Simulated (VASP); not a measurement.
Ti4B, 5 atoms in the cell. It takes space group I-43m (No. 217, cubic). The conventional cell has a = 5.402 Å, b = 5.402 Å, c = 5.402 Å, α = 90.00°, β = 90.00°, γ = 90.00°. Within 3.1 Å of Ti (site symmetry 3m) lie 2 B at 2.33 to 2.35 Å and 6 Ti at 2.70 Å. B (site symmetry -43m) has 8 Ti at 2.33 to 2.35 Å within 3.1 Å. The cell was generated, and may not be a known phase.

```yaml
Program: VASP 6.6.1
Task: single point
Functional: PBE
Potentials_or_basis: VASP PAW PBE potentials, release 64 (Ti_sv, B)
Cutoff: 520 eV
k_mesh: 6 × 6 × 6
Occupations: gaussian, width 0.1 eV
Spin: no spin polarisation
Dipole_correction: no
Further_INCAR_settings: ALGO = Normal; EDIFF = 1e-06; NBANDS = 34
```

Potentials or basis: VASP PAW PBE potentials, release 64 (Ti_sv, B).

Run with:

```sh
$ cat potpaw_PBE.64/Ti_sv/POTCAR potpaw_PBE.64/B/POTCAR > POTCAR
$ mpirun -np 1 vasp_std > vasp.out
```

Hardware: 1 thread of Intel(R) Xeon(R) Platinum 8559C (Emerald Rapids), with other jobs on the host.

Q: Estimate the wall time of this run.

A: Wall time 32 s on 1 thread of Intel(R) Xeon(R) Platinum 8559C (Emerald Rapids), on a shared host, peak memory 0.21 GiB. Counts: scf iterations 15, k points 16.
